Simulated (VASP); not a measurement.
# Ta8HO20 (a cell with a defect) in VASP: a series of runs

Runs on Ta8HO20 (a cell with a defect). Level: PBEsol. Tasks: single point.

All numbers are computed with VASP 6.6.1; they aren't measurements. Logs are shortened: lines on timing, memory, paths and dates and some standing lists are left out, and cuts for length are marked.

**1. The cell of the first run**

The cell holds a defect, 29 atoms: a = 12.505 Å, b = 6.727 Å, c = 13.272 Å, α = 68.64°, β = 30.07°, γ = 81.29°.

**2. Single point, PBEsol**

INCAR

```
PREC     = Accurate       # precision mode
ENCUT    = 520            # plane-wave cutoff, eV
EDIFF    = 1E-6           # SCF threshold, eV
ISMEAR   = -1             # smearing method
SIGMA    = 0.01           # smearing width, eV
LREAL    = F              # projectors in reciprocal space
LASPH    = T              # aspherical terms in the spheres
NELM     = 120            # most SCF steps
ALGO     = Normal         # electronic algorithm
ISIF     = 2              # what is computed and relaxed
LWAVE    = F              # write WAVECAR
LCHARG   = F              # write CHGCAR
GGA      = PS             # functional
NELECT   = 210.0        
NBANDS   = 124            # bands
GGA_COMPAT= F
```

KPOINTS

```
Automatic mesh
0
Gamma
  1 1 1
```

POSCAR

```
Ta8HO20
1.0
    0.0000000000     11.9846651800      3.5696847700
    5.7020527300      0.0000000000      3.5696847700
    5.7020527300     11.9846651800      0.0000000000
Ta O H
8 20 1
Direct
    0.1034405229      0.3881524103      0.7468627690
    0.6125167373      0.8974111940      0.2376538485
    0.3990985091      0.1152015698      0.7423921938
    0.8853890508      0.6016175363      0.2559947392
    0.2365546760      0.2238628176      0.4069270558
    0.7768503433      0.7639429238      0.8666515497
    0.2518589736      0.2545401914      0.1016225223
    0.7463371609      0.7489005495      0.6071366198
    0.3150184610      0.6856866723      0.5463049044
    0.8474737160      0.1530096211      0.0547050138
    0.1632889454      0.8374746233      0.9520334344
    0.7017384693      0.2988644681      0.4250276550
    0.4588925947      0.5420963933      0.1625159785
    0.9005354776      0.1003424050      0.6985682320
    0.0525885325      0.9482572890      0.3065631559
    0.5641479247      0.4366437986      0.8234061092
    0.4735365412      0.1071155439      0.2618583368
    0.8934855247      0.5270413945      0.8421045028
    0.0934806532      0.4447842944      0.1736751228
    0.5560040793      0.9072778795      0.7113017030
    0.1865677005      0.2843460280      0.5815121298
    0.7166300568      0.8145547699      0.0513713633
    0.3313321402      0.2154449324      0.8995971874
    0.7851202445      0.6695600386      0.4456718147
    0.2848686239      0.2815959426      0.7149718936
    0.7192908173      0.7154871304      0.2804001416
    0.2366242882      0.2154582726      0.2631424915
    0.7857577239      0.7640400270      0.7141049510
    0.1046044817      0.8962467175      0.5866738381
```

Potentials or basis: VASP PAW PBE potentials, release 64 (Ta_pv, O, H).

On the command line:

```bash
$ cat potpaw_PBE.64/Ta_pv/POTCAR potpaw_PBE.64/O/POTCAR potpaw_PBE.64/H/POTCAR > POTCAR
$ mpirun -np 1 vasp_gam > vasp.out
```

OUTCAR:

```text
PREC = Accurate
   ENCUT = 520
   EDIFF = 1E-6
   ISMEAR = -1
   LREAL = F
   LASPH = T
   NELM = 120
   ISIF = 2
   GGA = PS
   NELECT = 210.0

 ion  position               nearest neighbor table
   1  0.103  0.388  0.747-  21 1.83   9 1.90  10 1.91  18 1.93  25 1.98   2 3.50
   2  0.613  0.897  0.238-  22 1.83  10 1.90   9 1.90  17 1.93  26 1.98   1 3.50
   3  0.399  0.115  0.742-  23 1.82  25 1.88  11 1.90  12 1.90  20 2.04   4 3.47
   4  0.885  0.602  0.256-  24 1.82  26 1.88  11 1.90  12 1.90  19 2.04   3 3.47
   5  0.237  0.224  0.407-  17 1.90  27 1.93  29 1.93  14 1.97  13 1.99  21 2.01   6 3.28
   6  0.777  0.764  0.867-  18 1.90  28 1.93  29 1.93  14 1.98  13 1.99  22 2.01   5 3.28
   7  0.252  0.255  0.102-  19 1.82  16 1.89  15 1.90  27 1.90  23 2.02   8 3.53
   8  0.746  0.749  0.607-  20 1.82  16 1.89  15 1.90  28 1.90  24 2.02   7 3.53
   9  0.315  0.686  0.546-   1 1.90   2 1.90
  10  0.847  0.153  0.055-   2 1.90   1 1.91
  11  0.163  0.837  0.952-   3 1.90   4 1.90
  12  0.702  0.299  0.425-   3 1.90   4 1.90
  13  0.459  0.542  0.163-   6 1.99   5 1.99
  14  0.901  0.100  0.699-   5 1.97   6 1.98
[... 13 lines left out ...]
  28  0.786  0.764  0.714-   8 1.90   6 1.93
  29  0.105  0.896  0.587-   5 1.93   6 1.93

  LATTYP: Found a face centered orthorhombic cell.
 ALAT       =     7.1393695400
 B/A-ratio  =     1.5973546958
 C/A-ratio  =     3.3573455227

  Lattice vectors:

 A1 = (   5.7020527300,  11.9846651800,   0.0000000000)
 A2 = (   0.0000000000,  11.9846651800,   3.5696847700)
 A3 = (   5.7020527300,   0.0000000000,   3.5696847700)

Analysis of symmetry for initial positions (statically):
=====================================================================
 Subroutine PRICEL returns:
 Original cell was already a primitive cell.

 Routine SETGRP: Setting up the symmetry group for a
 face centered orthorhombic supercell.

 Subroutine GETGRP returns: Found  1 space group operations
 (whereof  1 operations were pure point group operations)
 out of a pool of  8 trial point group operations.

The static configuration has the point symmetry C_1 .

Analysis of symmetry for dynamics (positions and initial velocities):
=====================================================================
 Subroutine PRICEL returns:
 Original cell was already a primitive cell.

 Routine SETGRP: Setting up the symmetry group for a
 face centered orthorhombic supercell.

 Subroutine GETGRP returns: Found  1 space group operations
 (whereof  1 operations were pure point group operations)
 out of a pool of  8 trial point group operations.

The dynamic configuration has the point symmetry C_1 .

 Subroutine INISYM returns: Found  1 space group operations
 (whereof  1 operations are pure point group operations),
 and found     1 'primitive' translations

----------------------------------------------------------------------------------------

                                     Primitive cell

  volume of cell :     487.8845

  direct lattice vectors                    reciprocal lattice vectors
     0.000000000 11.984665180  3.569684770    -0.087687719  0.041719981  0.140068390
     5.702052730  0.000000000  3.569684770     0.087687719 -0.041719981  0.140068390
     5.702052730 11.984665180  0.000000000     0.087687719  0.041719981 -0.140068390

  length of vectors
    12.504992956  6.727262050 13.271985715     0.170437223  0.170437223  0.170437223

  position of ions in fractional coordinates (direct lattice)
     0.103440523  0.388152410  0.746862769
     0.612516737  0.897411194  0.237653849
     0.399098509  0.115201570  0.742392194
     0.885389051  0.601617536  0.255994739
     0.236554676  0.223862818  0.406927056
     0.776850343  0.763942924  0.866651550
[... 21 lines left out ...]
     0.785757724  0.764040027  0.714104951
     0.104604482  0.896246717  0.586673838

  ion indices of the primitive-cell ions
   primitive index   ion index
                 1           1
                 2           2
                 3           3
                 4           4
                 5           5
                 6           6
[... 21 lines left out ...]
                28          28
                29          29

----------------------------------------------------------------------------------------

 KPOINTS: Automatic mesh

Automatic generation of k-mesh.
 Grid dimensions read from file:
 generate k-points for:    1    1    1

 Generating k-lattice:

  Cartesian coordinates                     Fractional coordinates (reciprocal lattice)
    -0.087687719  0.041719981  0.140068390     1.000000000 -0.000000000 -0.000000000
     0.087687719 -0.041719981  0.140068390     0.000000000  1.000000000  0.000000000
     0.087687719  0.041719981 -0.140068390     0.000000000  0.000000000  1.000000000

  Length of vectors
     0.170437223  0.170437223  0.170437223

  Shift w.r.t. Gamma in fractional coordinates (k-lattice)
     0.000000000  0.000000000  0.000000000

 Subroutine IBZKPT returns following result:
 ===========================================

 Found      1 irreducible k-points:

 Following reciprocal coordinates:
            Coordinates               Weight
  0.000000  0.000000  0.000000      1.000000
   k-points           NKPTS =      1   k-points in BZ     NKDIM =      1   number of bands    NBANDS=    124
   number of dos      NEDOS =    301   number of ions     NIONS =     29
   total plane-waves  NPLWV = 480000
   dimension x,y,z NGX =    96 NGY =   50 NGZ =  100
   dimension x,y,z NGXF=   192 NGYF=  100 NGZF=  200
   ions per type =               8  20   1
   NGX,Y,Z   is equivalent  to a cutoff of  12.76, 12.36, 12.53 a.u.
   NGXF,Y,Z  is equivalent  to a cutoff of  25.53, 24.71, 25.05 a.u.
 SYSTEM =  unknown system
   PREC   = accura    normal or accurate (medium, high low for compatibility)
   ISTART =      0    job   : 0-new  1-cont  2-samecut
   ICHARG =      2    charge: 1-file 2-atom 10-const
   ISPIN  =      1    spin polarized calculation?
   LNONCOLLINEAR =      F non collinear calculations
   LSORBIT =      F    spin-orbit coupling
   LASPH  =      T    aspherical Exc in radial PAW
   ENCUT  =  520.0 eV  38.22 Ry    6.18 a.u.  23.25 12.51 24.68*2*pi/ulx,y,z
   NELM   =    120;   NELMIN=  2; NELMDL= -5     # of ELM steps
   EDIFF  = 0.1E-05   stopping-criterion for ELM
   LREAL  =      F    real-space projection
   EDIFFG = 0.1E-04   stopping-criterion for IOM
   NSW    =      0    number of steps for IOM
   IBRION =     -1    ionic relax: 0-MD 1-quasi-New 2-CG
   NFREE  =      0    steps in history (QN), initial steepest desc. (CG)
   ISIF   =      2    stress and relaxation
   ISYM   =      2    0-nonsym 1-usesym 2-fastsym
   POTIM  = 0.5000    time-step for ionic-motion
   TEBEG  =    0.0;   TEEND  =   0.0 temperature during run
   PSTRESS=    0.0 pullay stress
   NELECT =     210.0000    total number of electrons
   NUPDOWN=      -1.0000    fix difference up-down
   EMIN   =  10.00;   EMAX   =-10.00  energy-range for DOS
   EFERMI =   0.00;   METHOD = LEGACY
   ISMEAR =    -1;   SIGMA  =   0.01  broadening in eV -4-tet -1-fermi 0-gaus
   EFERMI_NEDOS =   21; number of points for ismear=-14 and -15
   IALGO  =     38    algorithm
   IMIX   =      4    mixing-type and parameters
     AMIX     =   0.40;   BMIX     =  1.00
     AMIX_MAG =   1.60;   BMIX_MAG =  1.00
  volume/ion in A,a.u.               =      16.82       113.53
  Fermi-wavevector in a.u.,A,eV,Ry     =   1.236068  2.335829 20.787844  1.527863
  Thomas-Fermi vector in A             =   2.370691
   LORBIT       =      0    0 simple, 1 ext, 2 COOP (PROOUT), +10 PAW based schemes
   GGA     = PS    functional components
   LHFCALC =     F    Hartree Fock is set to
   AEXX    =    0.0000 exact exchange contribution
   IVDW    =     0    specifies the selected vdW correction
   LEPSILON=     F    determine dielectric tensor
   LRPA    =     F    only Hartree local field effects (RPA)
 non-spin polarized calculation
  energy-cutoff  :      520.00
  volume of cell :      487.88
 maximum number of plane-waves:      6579
 NGX is ok and might be reduce to    96

 number of electron     209.9999990 magnetization

 Free energy of the ion-electron system (eV)
  ---------------------------------------------------
  ext. energy  EPLUGINS =         0.00000000
  ---------------------------------------------------
  free energy    TOTEN  =      -283.40182389 eV

  energy without entropy =     -283.40182389  energy(sigma->0) =     -283.40182389

 E-fermi :   0.2119     XC(G=0):  -8.7596

 val. band max:       -0.1301494378   @ k =   0.0000   0.0000   0.0000
 cond. band min:       2.3944851012   @ k =   0.0000   0.0000   0.0000
 fundamental gap:      2.5246345390
 Fermi energy:         0.2119120025

 k-point     1 :       0.0000    0.0000    0.0000
  band No.  band energies     occupation
      1     -34.8824      2.00000
      2     -34.8604      2.00000
      3     -34.8370      2.00000
      4     -34.8289      2.00000
      5     -34.8230      2.00000
      6     -34.8203      2.00000
[... 109 lines left out ...]
    116       4.0836      0.00000
    117       4.2362      0.00000
 [bands above 117 left out]

------------------------ aborting loop because EDIFF is reached ----------------------------------------

  FORCE on cell =-STRESS in cart. coord.  units (eV):
  Direction    XX          YY          ZZ          XY          YZ          ZX
  --------------------------------------------------------------------------------------
  -------------------------------------------------------------------------------------
  Total       11.4183071      9.4884266     11.6643857      1.4773726      0.0000734     -0.0062641
  in kB       37.4968949     31.1593068     38.3049991      4.8515849      0.0002410     -0.0205708
  external PRESSURE =      35.6537336 kB  Pullay stress =       0.0000000 kB

 VOLUME and BASIS-vectors are now :
 -----------------------------------------------------------------------------
  energy-cutoff  :      520.00
  volume of cell :      487.88
      direct lattice vectors                 reciprocal lattice vectors
     0.000000000 11.984665180  3.569684770    -0.087687719  0.041719981  0.140068390
     5.702052730  0.000000000  3.569684770     0.087687719 -0.041719981  0.140068390
     5.702052730 11.984665180  0.000000000     0.087687719  0.041719981 -0.140068390

 POSITION                                       TOTAL-FORCE (eV/Angst)
 -----------------------------------------------------------------------------------
      6.47192     10.19060      1.75483         0.069795      0.071038      0.012351
      6.47220     10.18901      5.38997         0.064128      0.077821     -0.026686
      4.89004     13.68038      1.83589        -0.127926     -0.006447     -0.021769
      4.89015     13.67910      5.30814        -0.129387      0.005590      0.027592
      3.59680      7.71191      1.64355         0.037354      0.016060      0.005077
      9.29774     19.69682      5.50015         0.043462      0.013289     -0.001262
[... 21 lines left out ...]
      8.42846     17.97535      5.53229         0.005026      0.033644      0.017947
      8.45569      8.28474      3.57272         0.001111     -0.000320     -0.000746
 -----------------------------------------------------------------------------------
    total drift:                                0.000984     -0.002511      0.001277

  FREE ENERGIE OF THE ION-ELECTRON SYSTEM (eV)
  ---------------------------------------------------
  free  energy   TOTEN  =      -283.4018238895 eV

  energy  without entropy=     -283.4018238895  energy(sigma->0) =     -283.40182389
```

It took 8.4 min on 1 thread of Intel Xeon 8481C, shared host; peak memory 0.9 GiB.

Results:

* Free energy: -283.4018 eV
* Largest force: 0.155 eV/Å

Forces in eV/Å, atoms in the order of the input:
```
Ta   0.070  0.071  0.012
Ta   0.064  0.078 -0.027
Ta  -0.128 -0.006 -0.022
Ta  -0.129  0.006  0.028
Ta   0.037  0.016  0.005
Ta   0.043  0.013 -0.001
Ta  -0.119  0.001  0.002
Ta  -0.113  0.006 -0.003
O    0.061  0.005  0.004
O    0.051  0.081  0.014
O   -0.033 -0.030 -0.005
O   -0.092 -0.015  0.000
O    0.038 -0.034 -0.006
O    0.102 -0.066 -0.007
O   -0.069  0.007  0.000
O   -0.063  0.049  0.002
O   -0.028 -0.004  0.043
O   -0.029 -0.005 -0.038
O    0.132 -0.079  0.015
O    0.129 -0.076 -0.016
O   -0.115 -0.059 -0.006
O   -0.119 -0.064  0.006
O    0.127  0.083  0.015
O    0.121  0.078 -0.013
O    0.019 -0.058  0.023
O    0.030 -0.071 -0.022
O    0.006  0.040 -0.019
O    0.005  0.034  0.018
H    0.001  0.000 -0.001
```

Caveat: the k points lie up to 1.07 Å⁻¹ apart, too coarse for converged energies, forces and pressures; the cell carries a net charge on a neutralising background, which shifts energy and pressure; the cell is charged against a uniform background, so pressure and absolute levels hang on convention; the PAW data sets were made with another functional, which shifts forces and pressure a little; spin-orbit coupling is left out, which moves the levels of the heavy elements.

**3. Single point, PBEsol**

Edit INCAR of step 2 so:

```diff
@@ -11,6 +11,8 @@
 LWAVE    = F              # write WAVECAR
-LCHARG   = F              # write CHGCAR
+LCHARG   = T              # write CHGCAR
 GGA      = PS             # functional
+LELF     = T              # ELF
+LVHAR    = T            
+NBANDS   = 124            # bands
 NELECT   = 210.0        
-NBANDS   = 124            # bands
 GGA_COMPAT= F
```

KPOINTS

```
regular mesh
0
Gamma
  1 1 1
```

POSCAR

```
Ta8HO20
1.0
    0.0000000000     11.9846651800      3.5696847700
    5.7020527300      0.0000000000      3.5696847700
    5.7020527300     11.9846651800      0.0000000000
Ta O H
8 20 1
Direct
    0.1161663132      0.3979589839      0.7335111870
    0.6071147332      0.8889855564      0.2425674715
    0.3893265661      0.1020550722      0.7515735232
    0.9029730844      0.6157801229      0.2379275325
    0.2807671769      0.2651131843      0.3619241289
    0.7406936166      0.7250253707      0.9020240528
    0.2500985257      0.2495280298      0.1026672567
    0.7555157608      0.7548962958      0.5972981505
    0.3514497001      0.6536095384      0.5502278304
    0.8189378091      0.1862418813      0.0421045320
    0.2057272684      0.7992862690      0.9206619111
    0.6673965984      0.3376964175      0.4476975568
    0.4043121882      0.6011530304      0.1934283478
    0.9621529842      0.0429216846      0.6580800839
    0.0677579597      0.9373249045      0.3190052553
    0.5563648765      0.4486388998      0.8017892771
    0.3967511631      0.0281010489      0.3387614503
    0.9771814702      0.6084794961      0.7583086467
    0.0598126773      0.4081048140      0.2071790975
    0.5969054637      0.9451814947      0.6700974141
    0.2187875334      0.3156653743      0.5478820124
    0.6894967973      0.7861843318      0.0773016111
    0.2881885234      0.1702153946      0.9416542836
    0.8349212254      0.7167776250      0.3950227937
    0.2240374020      0.2158634149      0.7747797215
    0.7890976935      0.7812337124      0.2097968925
    0.2906624226      0.2640400517      0.2087798490
    0.7411678406      0.7143067512      0.7583079134
   -0.3919464471      0.3971695672      1.0833255060
```

Potentials or basis: VASP PAW PBE potentials, release 64 (Ta_pv, O, H).

On the command line:

```bash
$ cat potpaw_PBE.64/Ta_pv/POTCAR potpaw_PBE.64/O/POTCAR potpaw_PBE.64/H/POTCAR > POTCAR
$ mpirun -np 1 vasp_gam > vasp.out
```

It took 3.6 min on 1 thread of Intel Xeon (Emerald Rapids), shared host; peak memory 0.9 GiB.

It converged, with:

| Item | Value |
| --- | --- |
| Free energy | -283.4020 eV |
| Largest force | 0.155 eV/Å |

Forces on the atoms (eV/Å):
```
Ta   0.078  0.081  0.004
Ta   0.082  0.080 -0.005
Ta  -0.128 -0.007  0.021
Ta  -0.125 -0.006 -0.022
Ta   0.055  0.010  0.001
Ta   0.053  0.014 -0.010
Ta  -0.127  0.022 -0.007
Ta  -0.127  0.018  0.009
O    0.042  0.080  0.001
O    0.072  0.011  0.000
O   -0.098 -0.020  0.002
O   -0.033 -0.031 -0.001
O    0.106 -0.054  0.001
O    0.021 -0.035  0.005
O   -0.061  0.045 -0.001
O   -0.064  0.005 -0.001
O   -0.038 -0.007 -0.039
O   -0.039 -0.005  0.042
O    0.134 -0.076 -0.014
O    0.133 -0.075  0.015
O   -0.130 -0.078  0.016
O   -0.131 -0.078 -0.017
O    0.131  0.078 -0.012
O    0.130  0.078  0.012
O    0.027 -0.059 -0.027
O    0.026 -0.057  0.027
O    0.007  0.035  0.012
O    0.007  0.035 -0.013
H   -0.001 -0.004  0.001
```

Levels at points of the mesh, in eV from the Fermi level:
```csv
k point,band 103,band 104,band 105,band 106,band 107,band 108
"(0.00, 0.00, 0.00)",-0.95,-0.76,-0.35,2.17,2.35,2.57
```

Caveat: the k points lie up to 1.07 Å⁻¹ apart, too coarse for converged energies, forces and pressures; the cell carries a net charge on a neutralising background, which shifts energy and pressure; the cell is charged against a uniform background, so pressure and absolute levels hang on convention; the PAW data sets were made with another functional, which shifts forces and pressure a little; spin-orbit coupling is left out, which moves the levels of the heavy elements.
